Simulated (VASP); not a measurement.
Here is a VASP 6.6.1 calculation.

Contents of INCAR:

```
SYSTEM = Bi
PREC = Accurate ; ENCUT = 520
EDIFF = 1E-6 ; ISMEAR = 0
SIGMA = 0.1 ; LREAL = .False.
LASPH = .True. ; NELM = 100
ALGO = Fast ; ISIF = 2
LWAVE = .False. ; LCHARG = .False.
GGA = PE ; IVDW = 12
NBANDS = 22
```

File KPOINTS:

```
regular mesh
0
Gamma
  12 12 12
  0 0 0
```

File POSCAR:

```
Bi
1.0
    2.2675000000      1.3091417354      3.9380000000
   -2.2675000000      1.3091417354      3.9380000000
    0.0000000000     -2.6182834708      3.9380000000
Bi
2
Direct
    0.2363356414      0.2363356414      0.2363356414
    0.7636643586      0.7636643586      0.7636643586
```

Potentials or basis: VASP PAW PBE potentials, release 64 (Bi_d).

Command:

```bash
$ cat potpaw_PBE.64/Bi_d/POTCAR > POTCAR
$ mpirun -np 1 vasp_std > vasp.out
```

**Question.** Predict the dispersion energy per atom.

**Answer.** -0.455 eV.

**Question.** What does it give for the band gap on the k mesh?

**Answer.** Zero (bands 15 and 16 overlap by 0.20 eV).

**Question.** Estimate the pressure.

**Answer.** -0.5 GPa.

Stress tensor (GPa, compression positive):
```
-0.43  0.00  0.00
 0.00 -0.43  0.00
 0.00  0.00 -0.64
```

Caveat: spin-orbit coupling is left out, which moves the levels of the heavy elements.

Timing: the PBE+D3(BJ) single point behind this (2 atoms in its input) took 9.9 min of wall time on one MPI rank of virtual AMD Turin. The host was shared with other jobs, which can slow a run.
